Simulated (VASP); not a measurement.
# TiSe (Pm-3m) in VASP: single point with PBE

Aim: the single point of TiSe with PBE.

All numbers are computed with VASP 6.6.1; they aren't measurements. Logs are shortened: lines on timing, memory, paths and dates and some standing lists are left out, and cuts for length are marked.

### 1 The cell of the first run

Symmetry: Pm-3m, No. 221, cubic system. Conventional cell: a = 3.474 Å, b = 3.474 Å, c = 3.474 Å, α = 90.00°, β = 90.00°, γ = 90.00°. Ti (site symmetry m-3m) has 8 Se at 3.01 Å and 6 Ti at 3.47 Å within 4.0 Å. Within 4.0 Å of Se (site symmetry m-3m) lie 8 Ti at 3.01 Å and 6 Se at 3.47 Å.

### 2 Single point, PBE

INCAR

```
SYSTEM = TiSe
ALGO = Normal ; EDIFF = 1E-6
ENCUT = 500 ; GGA = PE
GGA_COMPAT = .FALSE. ; ISIF = 2
ISMEAR = -1 ; LASPH = .TRUE.
LCHARG = .FALSE. ; LREAL = .FALSE.
LWAVE = .FALSE. ; NBANDS = 16
NELM = 120 ; PREC = Accurate
SIGMA = 0.1
```

KPOINTS

```
k-points
0
G
  10 10 10
  0 0 0
```

POSCAR

```
TiSe
1.0
    3.4741550000      0.0000000000      0.0000000000
    0.0000000000      3.4741550000      0.0000000000
    0.0000000000      0.0000000000      3.4741550000
Ti Se
1 1
Direct
    0.5000000000      0.5000000000      0.5000000000
    0.0000000000      0.0000000000      0.0000000000
```

Potentials or basis: VASP PAW PBE potentials, release 64 (Ti_sv, Se).

Command:

```console
$ cat potpaw_PBE.64/Ti_sv/POTCAR potpaw_PBE.64/Se/POTCAR > POTCAR
$ mpirun -np 1 vasp_std > vasp.out
```

OUTCAR:

```text
SYSTEM = TiSe
   EDIFF = 1E-6
   ENCUT = 500
   GGA = PE
   ISIF = 2
   ISMEAR = -1
   LASPH = .TRUE.
   LREAL = .FALSE.
   NELM = 120
   PREC = Accurate

 ion  position               nearest neighbor table
   1  0.500  0.500  0.500-
   2  0.000  0.000  0.000-

  LATTYP: Found a simple cubic cell.
 ALAT       =     3.4741550000

  Lattice vectors:

 A1 = (   3.4741550000,   0.0000000000,   0.0000000000)
 A2 = (   0.0000000000,   3.4741550000,   0.0000000000)
 A3 = (   0.0000000000,   0.0000000000,   3.4741550000)

Analysis of symmetry for initial positions (statically):
=====================================================================
 Subroutine PRICEL returns:
 Original cell was already a primitive cell.

 Routine SETGRP: Setting up the symmetry group for a
 simple cubic supercell.

 Subroutine GETGRP returns: Found 48 space group operations
 (whereof 48 operations were pure point group operations)
 out of a pool of 48 trial point group operations.

The static configuration has the point symmetry O_h .

Analysis of symmetry for dynamics (positions and initial velocities):
=====================================================================
 Subroutine PRICEL returns:
 Original cell was already a primitive cell.

 Routine SETGRP: Setting up the symmetry group for a
 simple cubic supercell.

 Subroutine GETGRP returns: Found 48 space group operations
 (whereof 48 operations were pure point group operations)
 out of a pool of 48 trial point group operations.

The dynamic configuration has the point symmetry O_h .

 Subroutine INISYM returns: Found 48 space group operations
 (whereof 48 operations are pure point group operations),
 and found     1 'primitive' translations

----------------------------------------------------------------------------------------

                                     Primitive cell

  volume of cell :      41.9322

  direct lattice vectors                    reciprocal lattice vectors
     3.474155000  0.000000000  0.000000000     0.287839777  0.000000000  0.000000000
     0.000000000  3.474155000  0.000000000     0.000000000  0.287839777  0.000000000
     0.000000000  0.000000000  3.474155000     0.000000000  0.000000000  0.287839777

  length of vectors
     3.474155000  3.474155000  3.474155000     0.287839777  0.287839777  0.287839777

  position of ions in fractional coordinates (direct lattice)
     0.500000000  0.500000000  0.500000000
     0.000000000  0.000000000  0.000000000

  ion indices of the primitive-cell ions
   primitive index   ion index
                 1           1
                 2           2

----------------------------------------------------------------------------------------

 KPOINTS: k-points

Automatic generation of k-mesh.
 Grid dimensions read from file:
 generate k-points for:   10   10   10

 Generating k-lattice:

  Cartesian coordinates                     Fractional coordinates (reciprocal lattice)
     0.028783978  0.000000000  0.000000000     0.100000000  0.000000000  0.000000000
     0.000000000  0.028783978  0.000000000     0.000000000  0.100000000  0.000000000
     0.000000000  0.000000000  0.028783978     0.000000000  0.000000000  0.100000000

  Length of vectors
     0.028783978  0.028783978  0.028783978

  Shift w.r.t. Gamma in fractional coordinates (k-lattice)
     0.000000000  0.000000000  0.000000000

 Subroutine IBZKPT returns following result:
 ===========================================

 Found     56 irreducible k-points:

 Following reciprocal coordinates:
            Coordinates               Weight
  0.000000  0.000000  0.000000      1.000000
  0.100000  0.000000  0.000000      6.000000
  0.200000  0.000000  0.000000      6.000000
  0.300000  0.000000  0.000000      6.000000
  0.400000  0.000000  0.000000      6.000000
  0.500000  0.000000  0.000000      3.000000
[... 16 lines left out ...]
  0.200000  0.100000  0.100000     24.000000
  0.300000  0.100000  0.100000     24.000000
 [... further k-points ...]
   k-points           NKPTS =     56   k-points in BZ     NKDIM =     56   number of bands    NBANDS=     16
   number of dos      NEDOS =    301   number of ions     NIONS =      2
   total plane-waves  NPLWV =  21952
   dimension x,y,z NGX =    28 NGY =   28 NGZ =   28
   dimension x,y,z NGXF=    56 NGYF=   56 NGZF=   56
   ions per type =               1   1
   NGX,Y,Z   is equivalent  to a cutoff of  13.40, 13.40, 13.40 a.u.
   NGXF,Y,Z  is equivalent  to a cutoff of  26.80, 26.80, 26.80 a.u.
 SYSTEM =  TiSe
   PREC   = accura    normal or accurate (medium, high low for compatibility)
   ISTART =      0    job   : 0-new  1-cont  2-samecut
   ICHARG =      2    charge: 1-file 2-atom 10-const
   ISPIN  =      1    spin polarized calculation?
   LNONCOLLINEAR =      F non collinear calculations
   LSORBIT =      F    spin-orbit coupling
   LASPH  =      T    aspherical Exc in radial PAW
   ENCUT  =  500.0 eV  36.75 Ry    6.06 a.u.   6.33  6.33  6.33*2*pi/ulx,y,z
   NELM   =    120;   NELMIN=  2; NELMDL= -5     # of ELM steps
   EDIFF  = 0.1E-05   stopping-criterion for ELM
   LREAL  =      F    real-space projection
   EDIFFG = 0.1E-04   stopping-criterion for IOM
   NSW    =      0    number of steps for IOM
   IBRION =     -1    ionic relax: 0-MD 1-quasi-New 2-CG
   NFREE  =      0    steps in history (QN), initial steepest desc. (CG)
   ISIF   =      2    stress and relaxation
   ISYM   =      2    0-nonsym 1-usesym 2-fastsym
   POTIM  = 0.5000    time-step for ionic-motion
   TEBEG  =    0.0;   TEEND  =   0.0 temperature during run
   PSTRESS=    0.0 pullay stress
   NELECT =      18.0000    total number of electrons
   NUPDOWN=      -1.0000    fix difference up-down
   EMIN   =  10.00;   EMAX   =-10.00  energy-range for DOS
   EFERMI =   0.00;   METHOD = LEGACY
   ISMEAR =    -1;   SIGMA  =   0.10  broadening in eV -4-tet -1-fermi 0-gaus
   EFERMI_NEDOS =   21; number of points for ismear=-14 and -15
   IALGO  =     38    algorithm
   IMIX   =      4    mixing-type and parameters
     AMIX     =   0.40;   BMIX     =  1.00
     AMIX_MAG =   1.60;   BMIX_MAG =  1.00
  volume/ion in A,a.u.               =      20.97       141.49
  Fermi-wavevector in a.u.,A,eV,Ry     =   1.234951  2.333719 20.750307  1.525105
  Thomas-Fermi vector in A             =   2.369621
   LORBIT       =      0    0 simple, 1 ext, 2 COOP (PROOUT), +10 PAW based schemes
   GGA     = PE    functional components
   LHFCALC =     F    Hartree Fock is set to
   AEXX    =    0.0000 exact exchange contribution
   IVDW    =     0    specifies the selected vdW correction
   LEPSILON=     F    determine dielectric tensor
   LRPA    =     F    only Hartree local field effects (RPA)
 non-spin polarized calculation
  energy-cutoff  :      500.00
  volume of cell :       41.93
 maximum number of plane-waves:      1082
 NGX is ok and might be reduce to    28
   NGX = 13   NGY = 13   NGZ = 13

 number of electron      17.9999988 magnetization

 Free energy of the ion-electron system (eV)
  ---------------------------------------------------
  ext. energy  EPLUGINS =         0.00000000
  ---------------------------------------------------
  free energy    TOTEN  =       -12.47546658 eV

  energy without entropy =      -12.41387922  energy(sigma->0) =      -12.44467290

 E-fermi :   6.5366     XC(G=0): -10.4680

 val. band max:        6.5299504245   @ k =   0.5000   0.4000   0.3000
 cond. band min:       6.5478485821   @ k =   0.2000   0.1000   0.0000
 fundamental gap:      0.0178981576
 Fermi energy:         6.5366360785

 k-point     1 :       0.0000    0.0000    0.0000
  band No.  band energies     occupation
      1     -51.2718      2.00000
      2     -27.4859      2.00000
      3     -27.4859      2.00000
      4     -27.4859      2.00000
      5      -7.9402      2.00000
      6       4.8531      2.00000
[... 8 lines left out ...]
     15      13.8093      0.00000
     16      13.8093      0.00000

 k-point     2 :       0.1000    0.0000    0.0000
  band No.  band energies     occupation
      1     -51.2714      2.00000
      2     -27.4918      2.00000
      3     -27.4854      2.00000
      4     -27.4854      2.00000
      5      -7.8701      2.00000
      6       3.8006      2.00000
[... 8 lines left out ...]
     15      13.7193      0.00000
     16      14.0889      0.00000

 k-point     3 :       0.2000    0.0000    0.0000
  band No.  band energies     occupation
      1     -51.2704      2.00000
      2     -27.5070      2.00000
      3     -27.4841      2.00000
      4     -27.4841      2.00000
      5      -7.6752      2.00000
      6       2.3948      2.00000
[... 8 lines left out ...]
     15      13.4697      0.00000
     16      14.7429      0.00000

 k-point     4 :       0.3000    0.0000    0.0000
  band No.  band energies     occupation
      1     -51.2691      2.00000
      2     -27.5258      2.00000
      3     -27.4825      2.00000
      4     -27.4825      2.00000
      5      -7.4070      2.00000
      6       1.1684      2.00000
[... 8 lines left out ...]
     15      13.1343      0.00000
     16      14.7067      0.00000
[... 324 lines left out ...]
 k-point    22 :       0.1000    0.1000    0.1000
  band No.  band energies     occupation
      1     -51.2707      2.00000
      2     -27.4913      2.00000
      3     -27.4904      2.00000
      4     -27.4904      2.00000
      5      -7.7344      2.00000
      6       3.6660      2.00000
[... 8 lines left out ...]
     15      14.1385      0.00000
     16      14.1385      0.00000

 k-point    23 :       0.2000    0.1000    0.1000
  band No.  band energies     occupation
      1     -51.2696      2.00000
      2     -27.5058      2.00000
      3     -27.4895      2.00000
      4     -27.4891      2.00000
      5      -7.5485      2.00000
      6       2.5026      2.00000
[... 8 lines left out ...]
     15      14.0069      0.00000
     16      14.6982      0.00000

 k-point    24 :       0.3000    0.1000    0.1000
  band No.  band energies     occupation
      1     -51.2684      2.00000
      2     -27.5244      2.00000
      3     -27.4878      2.00000
      4     -27.4874      2.00000
      5      -7.2938      2.00000
      6       1.3348      2.00000
[... 8 lines left out ...]
     15      13.7292      0.00000
     16      13.8171      0.00000

 [... further k-points ...]

------------------------ aborting loop because EDIFF is reached ----------------------------------------

  FORCE on cell =-STRESS in cart. coord.  units (eV):
  Direction    XX          YY          ZZ          XY          YZ          ZX
  --------------------------------------------------------------------------------------
  -------------------------------------------------------------------------------------
  Total       -4.2605824     -4.2605824     -4.2605824      0.0000000     -0.0000000      0.0000000
  in kB     -162.7915948   -162.7915948   -162.7915948      0.0000000     -0.0000000      0.0000000
  external PRESSURE =    -162.7915948 kB  Pullay stress =       0.0000000 kB

 VOLUME and BASIS-vectors are now :
 -----------------------------------------------------------------------------
  energy-cutoff  :      500.00
  volume of cell :       41.93
      direct lattice vectors                 reciprocal lattice vectors
     3.474155000  0.000000000  0.000000000     0.287839777  0.000000000  0.000000000
     0.000000000  3.474155000  0.000000000     0.000000000  0.287839777  0.000000000
     0.000000000  0.000000000  3.474155000     0.000000000  0.000000000  0.287839777

 POSITION                                       TOTAL-FORCE (eV/Angst)
 -----------------------------------------------------------------------------------
      1.73708      1.73708      1.73708         0.000000      0.000000      0.000000
      0.00000      0.00000      0.00000         0.000000      0.000000      0.000000
 -----------------------------------------------------------------------------------
    total drift:                                0.000000      0.000000      0.000000

  FREE ENERGIE OF THE ION-ELECTRON SYSTEM (eV)
  ---------------------------------------------------
  free  energy   TOTEN  =       -12.4754665847 eV

  energy  without entropy=      -12.4138792211  energy(sigma->0) =      -12.44467290
```

It took 15 s on 1 thread of Intel Xeon 6975P-C (Granite Rapids), shared host; peak memory 0.18 GiB.

Results:

* Free energy: -12.4755 eV
* Pressure: -16.3 GPa
* Band gap on the k mesh: zero (band 9 reaches 8.01 eV, above the bottom of band 10 at 5.31 eV)

Levels at points of the mesh, in eV from the Fermi level:
```csv
k point,band 6,band 7,band 8,band 9,band 10,band 11,band 12,band 13
"(0.00, 0.00, 0.00)",-1.68,-1.68,-1.68,-1.23,-1.23,0.91,0.91,0.91
"(0.50, 0.00, 0.00)",-6.52,-2.15,-2.15,-0.70,1.03,1.30,2.34,2.34
"(0.50, 0.50, 0.00)",-4.96,-4.96,-1.41,-0.48,0.23,0.23,0.39,1.43
"(0.50, 0.50, 0.50)",-4.94,-4.94,-4.94,1.47,1.47,2.23,2.23,2.23
```
